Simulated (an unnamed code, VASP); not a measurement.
# Si in VASP and in the unnamed code

```xyz
2
Lattice="0.0000 2.7168 2.7168 2.7168 0.0000 2.7168 2.7168 2.7168 0.0000" Properties=species:S:1:pos:R:3 pbc="T T T"
Si    2.7168    2.7168    2.7168
Si    4.0753    4.0753    4.0753
```

Alike in both runs: task single point; functional PBEsol; k mesh 12 × 12 × 12; occupations gaussian, width 0.02 eV; no spin polarisation.

|  | VASP | unnamed code |
| --- | --- | --- |
| version | VASP 6.6.1 | unnamed code |
| potentials or method | VASP PAW PBE potentials, release 64 (Si), cutoff 500 eV | scalar-relativistic, all-electron LAPW |

```csv
,VASP,unnamed code,unnamed code less VASP
gap on the k mesh at the Fermi level (eV),0.46,0.47,+0.008
least direct gap on the mesh (eV),2.52,2.52,+0.005
pressure (GPa),0.1,-0.1,-0.16
```

VASP's potentials were made for PBE, not for PBEsol. The unnamed code ran all-electron here, and VASP with PAW potentials.

Time and hardware:

|  | VASP | unnamed code |
| --- | --- | --- |
| wall time | not given | 2.5 s |
| run on | 1 core | 2 threads |
| processor | AMD EPYC 7R43 (Zen 3) | AMD EPYC 9R45 (Zen 5) |
| launch command | `mpirun -np 1 vasp_std > vasp.out` | `dft run input.yaml --threads 2 --pin off --max-ram 5120MiB --backend cpu --events-out ev --progress --plain --runs-dir out` |

Each time is that of a single run on a shared host, so it is rough. A time includes anything else that the run computed. The unnamed code was a development build.
